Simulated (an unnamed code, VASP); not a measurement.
## ScCuC4N4: VASP beside the unnamed code

```
CELL_PARAMETERS angstrom
6.15253 0.00000 0.00000
0.00000 6.15253 0.00000
0.00000 0.00000 6.15253
ATOMIC_POSITIONS crystal
Sc 0.00000 0.00000 0.00000
Cu 0.50000 0.50000 0.50000
C 0.20842 0.20842 0.20842
C 0.20842 0.79158 0.79158
C 0.79158 0.20842 0.79158
C 0.79158 0.79158 0.20842
N 0.31812 0.31812 0.31812
N 0.31812 0.68188 0.68188
N 0.68188 0.31812 0.68188
N 0.68188 0.68188 0.31812
```

Alike in both runs: functional PBE; k mesh 6 × 6 × 6; occupations gaussian, width 0.02 eV; no spin polarisation.

The unnamed code relaxed the structure, and its values are those at the end. VASP's run is a single point on that final structure, the one shown.

|  | VASP | unnamed code |
| --- | --- | --- |
| version | VASP 6.6.1 | unnamed code |
| potentials or method | VASP PAW PBE potentials, release 64 (Sc_sv, Cu, C, N) | scalar-relativistic, plane waves, PAW |
| plane-wave cutoff (eV) | 520 | 420 |
| valence electrons in the cell | 58 | 66 |

```csv
,VASP,unnamed code,unnamed code less VASP
gap on the k mesh at the Fermi level (eV),1.65,1.65,-0.001
least direct gap on the mesh (eV),1.67,1.67,0.000
pressure (GPa),0.5,0.0,-0.44
rms of the force components (eV/Å),0.181,0.002,-0.1784
```

One of these differences is far larger than is usual between the two programs; its cause wasn't traced. VASP's potentials hold 58 valence electrons a cell and the unnamed code's 66, so a difference there can come from the potentials and not from the codes.

Noted on VASP's run: the standard files for N, O and F lose accuracy on very short bonds.

Cost of the runs:

|  | VASP | unnamed code |
| --- | --- | --- |
| wall time | not given | 55 s |
| run on | 1 core | 1 thread |
| processor | Intel Xeon 6975P-C (Granite Rapids) | Intel Xeon Platinum 8488C (Sapphire Rapids) |
| launch command | `mpirun -np 1 vasp_std > vasp.out` | `dft run input.yaml --threads 1 --pin off --max-ram 2560MiB --backend cpu --events-out ev --progress --plain --runs-dir out` |

Each time is that of a single run on a host shared with other jobs, which can slow it. The unnamed code's time covers its whole relaxation, of 4 steps. The unnamed code was a development build.
